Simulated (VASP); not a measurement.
# Mo2Cl (Fm-3m) in VASP: single point with PBE

Aim: the single point of Mo2Cl with PBE.

Everything below comes from runs of VASP 6.6.1. Logs are shortened: lines on timing, memory, paths and dates and some standing lists are left out, and cuts for length are marked.

## (1) The cell of the first run

Symmetry: Fm-3m, No. 225, cubic system. Conventional cell: a = 5.749 Å, b = 5.749 Å, c = 5.749 Å, α = 90.00°, β = 90.00°, γ = 90.00°. Within 3.3 Å of Mo (site symmetry -43m) lie 4 Cl at 2.49 Å and 6 Mo at 2.87 Å. Within 3.3 Å of Cl (site symmetry m-3m) lie 8 Mo at 2.49 Å.

The cell was generated, and may not be a known phase.

## (2) Single point, PBE, collinear spin

File INCAR:

```
PREC     = Accurate       # precision mode
ENCUT    = 500            # plane-wave cutoff, eV
EDIFF    = 1E-6           # SCF threshold, eV
ISMEAR   = 0              # smearing method
SIGMA    = 0.2            # smearing width, eV
LREAL    = F              # projectors in reciprocal space
LASPH    = T              # aspherical terms in the spheres
NELM     = 200            # most SCF steps
ALGO     = Normal         # electronic algorithm
ISIF     = 2              # what is computed and relaxed
LWAVE    = F              # write WAVECAR
LCHARG   = T              # write CHGCAR
ISPIN    = 2              # spin polarisation
MAGMOM   = 1 1 0          # initial moments
LORBIT   = 11             # projections on sites
LMAXMIX  = 4              # l up to which the mixer works
GGA      = PE             # functional
LELF     = T              # ELF
LVHAR    = T            
NBANDS   = 28             # bands
GGA_COMPAT= F
```

File KPOINTS:

```
regular mesh
0
Gamma
  5 5 5
```

File POSCAR:

```
Mo2Cl
1.0
    0.0000000000      2.8744156537      2.8744156537
    2.8744156537      0.0000000000      2.8744156537
    2.8744156537      2.8744156537      0.0000000000
Mo Cl
2 1
Direct
    0.2500000000      0.2500000000      0.2500000000
    0.7500000000      0.7500000000      0.7500000000
    0.5000000000      0.5000000000      0.5000000000
```

Potentials or basis: VASP PAW PBE potentials, release 64 (Mo_sv, Cl).

Run with:

```bash
$ cat potpaw_PBE.64/Mo_sv/POTCAR potpaw_PBE.64/Cl/POTCAR > POTCAR
$ mpirun -np 1 vasp_std > vasp.out
```

OUTCAR:

```text
PREC = Accurate
   ENCUT = 500
   EDIFF = 1E-6
   ISMEAR = 0
   LREAL = F
   LASPH = T
   NELM = 200
   ISIF = 2
   ISPIN = 2
   LORBIT = 11
   GGA = PE

 ion  position               nearest neighbor table
   1  0.250  0.250  0.250-   3 2.49   3 2.49   3 2.49   3 2.49   2 2.87   2 2.87   2 2.87   2 2.87
                             2 2.87   2 2.87
   2  0.750  0.750  0.750-   3 2.49   3 2.49   3 2.49   3 2.49   1 2.87   1 2.87   1 2.87   1 2.87
                             1 2.87   1 2.87
   3  0.500  0.500  0.500-   1 2.49   1 2.49   1 2.49   1 2.49   2 2.49   2 2.49   2 2.49   2 2.49

  LATTYP: Found a face centered cubic cell.
 ALAT       =     5.7488313074

  Lattice vectors:

 A1 = (   0.0000000000,   2.8744156537,   2.8744156537)
 A2 = (   2.8744156537,   0.0000000000,   2.8744156537)
 A3 = (   2.8744156537,   2.8744156537,   0.0000000000)

Analysis of symmetry for initial positions (statically):
=====================================================================
 Subroutine PRICEL returns:
 Original cell was already a primitive cell.

 Routine SETGRP: Setting up the symmetry group for a
 face centered cubic supercell.

 Subroutine GETGRP returns: Found 48 space group operations
 (whereof 48 operations were pure point group operations)
 out of a pool of 48 trial point group operations.

The static configuration has the point symmetry O_h .

Analysis of symmetry for dynamics (positions and initial velocities):
=====================================================================
 Subroutine PRICEL returns:
 Original cell was already a primitive cell.

 Routine SETGRP: Setting up the symmetry group for a
 face centered cubic supercell.

 Subroutine GETGRP returns: Found 48 space group operations
 (whereof 48 operations were pure point group operations)
 out of a pool of 48 trial point group operations.

The dynamic configuration has the point symmetry O_h .

Analysis of structural, dynamic, and magnetic symmetry:
=====================================================================
 Subroutine PRICEL returns:
 Original cell was already a primitive cell.

 Routine SETGRP: Setting up the symmetry group for a
 face centered cubic supercell.

 Subroutine GETGRP returns: Found 48 space group operations
 (whereof 48 operations were pure point group operations)
 out of a pool of 48 trial point group operations.

The overall configuration has the point symmetry O_h .

 Subroutine INISYM returns: Found 48 space group operations
 (whereof 48 operations are pure point group operations),
 and found     1 'primitive' translations

----------------------------------------------------------------------------------------

                                     Primitive cell

  volume of cell :      47.4984

  direct lattice vectors                    reciprocal lattice vectors
     0.000000000  2.874415654  2.874415654    -0.173948399  0.173948399  0.173948399
     2.874415654  0.000000000  2.874415654     0.173948399 -0.173948399  0.173948399
     2.874415654  2.874415654  0.000000000     0.173948399  0.173948399 -0.173948399

  length of vectors
     4.065037601  4.065037601  4.065037601     0.301287464  0.301287464  0.301287464

  position of ions in fractional coordinates (direct lattice)
     0.250000000  0.250000000  0.250000000
     0.750000000  0.750000000  0.750000000
     0.500000000  0.500000000  0.500000000

  ion indices of the primitive-cell ions
   primitive index   ion index
                 1           1
                 2           2
                 3           3

----------------------------------------------------------------------------------------

 KPOINTS: regular mesh

Automatic generation of k-mesh.
 Grid dimensions read from file:
 generate k-points for:    5    5    5

 Generating k-lattice:

  Cartesian coordinates                     Fractional coordinates (reciprocal lattice)
    -0.034789680  0.034789680  0.034789680     0.200000000  0.000000000  0.000000000
     0.034789680 -0.034789680  0.034789680     0.000000000  0.200000000  0.000000000
     0.034789680  0.034789680 -0.034789680     0.000000000  0.000000000  0.200000000

  Length of vectors
     0.060257493  0.060257493  0.060257493

  Shift w.r.t. Gamma in fractional coordinates (k-lattice)
     0.000000000  0.000000000  0.000000000

 Subroutine IBZKPT returns following result:
 ===========================================

 Found     10 irreducible k-points:

 Following reciprocal coordinates:
            Coordinates               Weight
  0.000000  0.000000  0.000000      1.000000
  0.200000  0.000000  0.000000      8.000000
  0.400000  0.000000  0.000000      8.000000
  0.200000  0.200000  0.000000      6.000000
  0.400000  0.200000  0.000000     24.000000
 -0.400000  0.200000  0.000000     24.000000
 -0.200000  0.200000  0.000000     12.000000
  0.400000  0.400000  0.000000      6.000000
 -0.400000  0.400000  0.000000     12.000000
 -0.400000  0.400000  0.200000     24.000000
   k-points           NKPTS =     10   k-points in BZ     NKDIM =     10   number of bands    NBANDS=     28
   number of dos      NEDOS =    301   number of ions     NIONS =      3
   total plane-waves  NPLWV =  27000
   dimension x,y,z NGX =    30 NGY =   30 NGZ =   30
   dimension x,y,z NGXF=    60 NGYF=   60 NGZF=   60
   ions per type =               2   1
   NGX,Y,Z   is equivalent  to a cutoff of  12.27, 12.27, 12.27 a.u.
   NGXF,Y,Z  is equivalent  to a cutoff of  24.54, 24.54, 24.54 a.u.
 SYSTEM =  unknown system
   PREC   = accura    normal or accurate (medium, high low for compatibility)
   ISTART =      0    job   : 0-new  1-cont  2-samecut
   ICHARG =      2    charge: 1-file 2-atom 10-const
   ISPIN  =      2    spin polarized calculation?
   LNONCOLLINEAR =      F non collinear calculations
   LSORBIT =      F    spin-orbit coupling
   LASPH  =      T    aspherical Exc in radial PAW
   ENCUT  =  500.0 eV  36.75 Ry    6.06 a.u.   7.41  7.41  7.41*2*pi/ulx,y,z
   NELM   =    200;   NELMIN=  2; NELMDL= -5     # of ELM steps
   EDIFF  = 0.1E-05   stopping-criterion for ELM
   LREAL  =      F    real-space projection
   EDIFFG = 0.1E-04   stopping-criterion for IOM
   NSW    =      0    number of steps for IOM
   IBRION =     -1    ionic relax: 0-MD 1-quasi-New 2-CG
   NFREE  =      0    steps in history (QN), initial steepest desc. (CG)
   ISIF   =      2    stress and relaxation
   ISYM   =      2    0-nonsym 1-usesym 2-fastsym
   POTIM  = 0.5000    time-step for ionic-motion
   TEBEG  =    0.0;   TEEND  =   0.0 temperature during run
   PSTRESS=    0.0 pullay stress
   NELECT =      35.0000    total number of electrons
   NUPDOWN=      -1.0000    fix difference up-down
   EMIN   =  10.00;   EMAX   =-10.00  energy-range for DOS
   EFERMI =   0.00;   METHOD = LEGACY
   ISMEAR =     0;   SIGMA  =   0.20  broadening in eV -4-tet -1-fermi 0-gaus
   EFERMI_NEDOS =   21; number of points for ismear=-14 and -15
   IALGO  =     38    algorithm
   IMIX   =      4    mixing-type and parameters
     AMIX     =   0.40;   BMIX     =  1.00
     AMIX_MAG =   1.60;   BMIX_MAG =  1.00
  volume/ion in A,a.u.               =      15.83       106.84
  Fermi-wavevector in a.u.,A,eV,Ry     =   1.478670  2.794281 29.748664  2.186465
  Thomas-Fermi vector in A             =   2.592922
   LORBIT       =     11    0 simple, 1 ext, 2 COOP (PROOUT), +10 PAW based schemes
   GGA     = PE    functional components
   LHFCALC =     F    Hartree Fock is set to
   AEXX    =    0.0000 exact exchange contribution
   IVDW    =     0    specifies the selected vdW correction
   LEPSILON=     F    determine dielectric tensor
   LRPA    =     F    only Hartree local field effects (RPA)
 spin polarized calculation
 Gauss-broadening in eV      SIGMA  =   0.20
  energy-cutoff  :      500.00
  volume of cell :       47.50
 maximum number of plane-waves:      1243
 NGX is ok and might be reduce to    30

 number of electron      34.9999998 magnetization       0.0058558

 Free energy of the ion-electron system (eV)
  ---------------------------------------------------
  ext. energy  EPLUGINS =         0.00000000
  ---------------------------------------------------
  free energy    TOTEN  =       -19.50773371 eV

  energy without entropy =      -19.38335280  energy(sigma->0) =      -19.44554325

 E-fermi :  11.5471     XC(G=0): -12.4460

 val. band max:       11.5186080820   @ k =  -0.4000   0.2000   0.0000
 cond. band min:      11.5480697710   @ k =  -0.4000   0.2000   0.0000
 fundamental gap:      0.0294616890
 Fermi energy:        11.5471023795

 spin component 1

 k-point     1 :       0.0000    0.0000    0.0000
  band No.  band energies     occupation
      1     -49.5089      1.00000
      2     -49.3135      1.00000
      3     -23.8196      1.00000
      4     -23.8196      1.00000
      5     -23.8196      1.00000
      6     -23.3440      1.00000
[... 20 lines left out ...]
     27      23.4326      0.00000
[... 256 lines left out ...]
      5     -23.6931      1.00000
      6     -23.5125      1.00000
[... 20 lines left out ...]
     27      21.1632      0.00000
     28      21.5804      0.00000
 Fermi energy:        11.5471023795

 spin component 2

 k-point     1 :       0.0000    0.0000    0.0000
  band No.  band energies     occupation
      1     -49.5073      1.00000
      2     -49.3119      1.00000
      3     -23.8179      1.00000
      4     -23.8179      1.00000
      5     -23.8179      1.00000
      6     -23.3422      1.00000
[... 20 lines left out ...]
     27      23.4330      0.00000
[... 257 lines left out ...]
      6     -23.5108      1.00000
[... 20 lines left out ...]
     27      21.1639      0.00000
     28      21.5814      0.00000

------------------------ aborting loop because EDIFF is reached ----------------------------------------

  FORCE on cell =-STRESS in cart. coord.  units (eV):
  Direction    XX          YY          ZZ          XY          YZ          ZX
  --------------------------------------------------------------------------------------
  -------------------------------------------------------------------------------------
  Total        0.0847069      0.0847069      0.0847069      0.0000000     -0.0000000      0.0000000
  in kB        2.8572654      2.8572654      2.8572654      0.0000000     -0.0000000      0.0000000
  external PRESSURE =       2.8572654 kB  Pullay stress =       0.0000000 kB

 VOLUME and BASIS-vectors are now :
 -----------------------------------------------------------------------------
  energy-cutoff  :      500.00
  volume of cell :       47.50
      direct lattice vectors                 reciprocal lattice vectors
     0.000000000  2.874415654  2.874415654    -0.173948399  0.173948399  0.173948399
     2.874415654  0.000000000  2.874415654     0.173948399 -0.173948399  0.173948399
     2.874415654  2.874415654  0.000000000     0.173948399  0.173948399 -0.173948399

 POSITION                                       TOTAL-FORCE (eV/Angst)
 -----------------------------------------------------------------------------------
      1.43721      1.43721      1.43721        -0.000000     -0.000000      0.000000
      4.31162      4.31162      4.31162         0.000000      0.000000     -0.000000
      2.87442      2.87442      2.87442         0.000000      0.000000      0.000000
 -----------------------------------------------------------------------------------
    total drift:                                0.000000      0.000000      0.000000

  FREE ENERGIE OF THE ION-ELECTRON SYSTEM (eV)
  ---------------------------------------------------
  free  energy   TOTEN  =       -19.5077337105 eV

  energy  without entropy=      -19.3833527962  energy(sigma->0) =      -19.44554325

 total charge

# of ion       s       p       d       tot
------------------------------------------
    1        2.254   6.110   4.160  12.524
    2        2.254   6.110   4.160  12.524
    3        1.585   3.354   0.000   4.939
--------------------------------------------------
tot          6.094  15.573   8.320  29.987

 magnetization (x)

# of ion       s       p       d       tot
------------------------------------------
    1        0.000   0.000   0.002   0.002
    2        0.000   0.000   0.002   0.002
    3        0.000  -0.000   0.000  -0.000
--------------------------------------------------
tot          0.000   0.000   0.005   0.005
```

Wall time 64 s (1 thread of AMD EPYC (Zen 4), shared host); peak memory 0.16 GiB.

Results:

```yaml
Free_energy: -19.5077 eV
Pressure: 0.3 GPa
Net_moment: 0.01 μB per cell
Valence_electrons_inside_the_program's_atomic_spheres: Mo 12.52; Cl 4.94
```

Levels at points of the mesh, in eV from the Fermi level:
Spin up:
```csv
k point,band 13,band 14,band 15,band 16,band 17,band 18,band 19,band 20,band 21,band 22
"(0.00, 0.00, 0.00)",-4.08,-4.08,-2.61,1.35,1.35,1.35,1.45,1.45,1.45,3.77
```
Spin down:
| k point | band 13 | band 14 | band 15 | band 16 | band 17 | band 18 | band 19 | band 20 | band 21 | band 22 |
| --- | --- | --- | --- | --- | --- | --- | --- | --- | --- | --- |
| (0.00, 0.00, 0.00) | -4.08 | -4.08 | -2.61 | 1.35 | 1.35 | 1.35 | 1.45 | 1.45 | 1.45 | 3.77 |

Caveat: the k points lie up to 0.38 Å⁻¹ apart.
